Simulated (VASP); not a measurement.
Set up this calculation in VASP 6.6.1, as the native input.

```
Task                   : single point
Functional             : PBE
Potentials or basis    : VASP PAW PBE potentials, release 64 (La)
Cutoff                 : 520 eV
k mesh                 : 10 × 10 × 5
Occupations            : fermi-dirac, width 0.05 eV
Spin                   : collinear spin
Starting moments       : [1.0, 1.0] μB
Dipole correction      : no
Further INCAR settings : ALGO = Normal; EDIFF = 1e-06; NBANDS = 22
```

The structure of La lies in POSCAR:

```
La
1.0
    3.7790164222      0.0000000000      0.0000000000
   -1.8895082111      3.2727242230      0.0000000000
    0.0000000000      0.0000000000      6.0962712184
La
2
Direct
    0.3333333333      0.6666666667      0.2500000000
    0.6666666667      0.3333333333      0.7500000000
```

The input as run:

INCAR

```
SYSTEM = La
PREC = Accurate
ENCUT = 520
EDIFF = 1E-6
ISMEAR = -1
SIGMA = 0.05
LREAL = .False.
LASPH = .True.
NELM = 150
ALGO = Normal
ISIF = 2
LWAVE = .False.
LCHARG = .False.
ISPIN = 2
MAGMOM = 1 1
LORBIT = 11
LMAXMIX = 6
GGA = PE
NBANDS = 22
```

KPOINTS

```
Automatic mesh
0
Gamma
  10 10 5
  0 0 0
```

Potentials or basis: VASP PAW PBE potentials, release 64 (La).

Command:

```console
$ cat potpaw_PBE.64/La/POTCAR > POTCAR
$ mpirun -np 1 vasp_std > vasp.out
```

Results of the run:

The pressure is 0.1 GPa, the band gap on the k mesh is zero (filled and empty bands overlap) and the net moment is 0.00 μB per cell. The valence electrons inside the program's atomic spheres are La 8.58.

Caveat: spin-orbit coupling is left out, which moves the levels of the heavy elements.

It took 2.7 min on 1 thread of AMD EPYC 7R13, on a shared host, peak memory 0.29 GiB.
